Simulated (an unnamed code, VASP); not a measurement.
Two plane-wave programs on BN

Contents of INCAR:

```
SYSTEM = BN
  ALGO = Normal
  DIPOL = 0.5 0.5 0.500
  EDIFF = 1E-6
  ENCUT = 520
  GGA_COMPAT = .False.
  IDIPOL = 3
  ISIF = 2
  ISMEAR = 0
  LASPH = .True.
  LCHARG = .True.
  LDIPOL = .True.
  LELF = .True.
  LREAL = .False.
  LVACPOTAV = .True.
  LVHAR = .True.
  LWAVE = .False.
  NBANDS = 11
  NELM = 120
  NELMDL = -8
  PREC = Accurate
  SIGMA = 0.02
```

Contents of KPOINTS:

```
k-points
0
Gamma
  12 12 1
  0 0 0
```

Contents of POSCAR:

```
BN
1.0
    2.3010000000      0.0000000000      0.0000000000
   -1.1505000000      1.9927244541      0.0000000000
    0.0000000000      0.0000000000     28.0000000000
B N
1 1
Direct
    0.3333333333      0.6666666667      0.5127500000
    0.6666666667      0.3333333333      0.4872500000
```

Input for the unnamed code:

```yaml
crystal:
  lattice:
    - [2.301, 0.0, 0.0]
    - [-1.1505, 1.9927244541, 0.0]
    - [0.0, 0.0, 28.0]
  atoms:
    - { symbol: B, position: [0.3333333333, 0.6666666667, 0.51275] }
    - { symbol: "N", position: [0.6666666667, 0.3333333333, 0.48725] }
  periodic: [true, true, false]
basis:
  ecutwfc: 420
kpoints:
  mp_grid: { grid: [12, 12, 1] }
hamiltonian:
  xc: lda
scf:
  occupations: { method: gaussian, width: 0.02 }
output:
  forces: true
  stress: true
  eigenvalues: true
  write_density: true
  write_potential: true
  elf: true
  volumetric_format: npy
```

Alike in both runs: task single point; functional LDA; k mesh 12 × 12 × 1; occupations gaussian, width 0.02 eV; no spin polarisation.

|  | VASP | unnamed code |
| --- | --- | --- |
| version | VASP 6.6.1 | unnamed code |
| potentials or method | VASP PAW LDA potentials, release 64 (B, N), cutoff 520 eV | scalar-relativistic, plane waves, PAW |
| valence electrons in the cell | 8 | 8 |

The unnamed code gave:

* gap on the k mesh at the Fermi level (eV): none
* rms of the force components (eV/Å): 4.683
* work function, face that differs most (eV): 4.19

Task: Which values does VASP return?

Result: gap on the k mesh at the Fermi level (eV): none; rms of the force components (eV/Å): 4.649; work function, face that differs most (eV): 4.20.

LDA's correlation is that of Perdew and Zunger in VASP and of Perdew and Wang (1992) in the unnamed code. Atom by atom the forces differ by 0.034 eV/Å (rms over components). A gap of «none» marks a metal or a gap that the smearing closes. The unnamed code's warnings: xc potential rough in thin density.

Time and hardware:

- unnamed code: 2.3 s of wall time on 1 thread of an Intel Xeon 6975P-C (Granite Rapids), started by `dft run input.yaml --threads 1 --pin off --max-ram 3072MiB --backend cpu --events-out ev --progress --plain --runs-dir out`.

Each time is that of a single run on a shared host, so it is rough. A time includes anything else that the run computed. The unnamed code was a development build.
